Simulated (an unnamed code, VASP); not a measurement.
RbLaSn: VASP beside the unnamed code

Contents of INCAR:

```
PREC     = Accurate       # precision mode
ENCUT    = 600            # plane-wave cutoff, eV
EDIFF    = 1E-7           # SCF threshold, eV
ISMEAR   = 0              # smearing method
SIGMA    = 0.1            # smearing width, eV
LREAL    = F              # projectors in reciprocal space
LASPH    = T              # aspherical terms in the spheres
NELM     = 80             # most SCF steps
ALGO     = Normal         # electronic algorithm
ISIF     = 3              # what is computed and relaxed
LWAVE    = F              # write WAVECAR
LCHARG   = F              # write CHGCAR
GGA      = PE             # functional
IBRION   = 2              # ionic algorithm
NSW      = 90             # ionic steps
EDIFFG   = -0.04          # ionic threshold
```

File KPOINTS:

```
regular mesh
0
Gamma
  6 6 4
```

Contents of POSCAR:

```
RbLaSn
1.0
    5.0358069700      0.0000000000      0.0000000000
   -2.5179034800      4.3611367600      0.0000000000
    0.0000000000      0.0000000000      4.8873786000
Rb La Sn
1 1 1
Direct
    0.0000000000      0.0000000000      0.0000000000
    0.3333333300      0.6666666700      0.5000000000
    0.6666666700      0.3333333300      0.5000000000
```

Input for the unnamed code:

```yaml
crystal:
  lattice:
    - [5.03580697, 0.0, 0.0]
    - [-2.51790348, 4.36113676, 0.0]
    - [0.0, 0.0, 4.8873786]
  atoms:
    - { symbol: Rb, position: [0.0, 0.0, 0.0] }
    - { symbol: La, position: [0.33333333, 0.66666667, 0.5] }
    - { symbol: Sn, position: [0.66666667, 0.33333333, 0.5] }
basis:
  ecutwfc: 420
kpoints:
  mp_grid: { grid: [6, 6, 4] }
hamiltonian:
  xc: pbe
scf:
  occupations: { method: gaussian, width: 0.1 }
  lower_state_search: "off"
output:
  forces: true
  stress: true
  eigenvalues: true
relax:
  adjacent_minimum: "off"
  f_tol: 0.04
  max_steps: 70
  cell: { stress_tol: 0.4 }
```

Change from the starting cell: species swapped into the DyCuSi type (P-6m2, No. 187).

Alike in both runs: task relaxation of cell and atoms; functional PBE; k mesh 6 × 6 × 4; occupations gaussian, width 0.1 eV; no spin polarisation.

|  | VASP | unnamed code |
| --- | --- | --- |
| version | VASP 6.6.1 | unnamed code |
| potentials or method | VASP PAW PBE potentials, release 64 (Rb_sv, La, Sn_d) | scalar-relativistic, plane waves, PAW |
| plane-wave cutoff (eV) | 600 | 420 |
| valence electrons in the cell | 34 | 34 |

The unnamed code gave:

| Property | Result |
| --- | --- |
| gap on the k mesh at the Fermi level, each at its own relaxed structure (eV) | 0.11 |
| relaxed volume (Å³/atom) | 42.09 |
| relaxed length of the cell vector where the two differ most in proportion (Å) | 4.519 |

Which values does VASP return?

gap on the k mesh at the Fermi level, each at its own relaxed structure (eV): 0.12; relaxed volume (Å³/atom): 41.99; relaxed length of the cell vector where the two differ most in proportion (Å): 4.502.

Neither program's run includes spin-orbit coupling. Noted on VASP's run: the volume moved by over 15 %.

Run times:

|  | VASP | unnamed code |
| --- | --- | --- |
| wall time | not given | 50 s |
| run on | 1 core | 1 thread |
| processor | Intel Xeon Platinum 8559C (Emerald Rapids) | Arm Neoverse V2 |
| launch command | `mpirun -np 1 vasp_std > vasp.out` | `dft run input.yaml --threads 1 --pin off --max-ram 2048MiB --backend cpu --events-out ev --progress --plain --runs-dir out` |

Each time is that of a single run on a host shared with other jobs, which can slow it. The unnamed code's time covers its whole relaxation, of 9 steps. The unnamed code was a development build. These times show the scale of the cost.
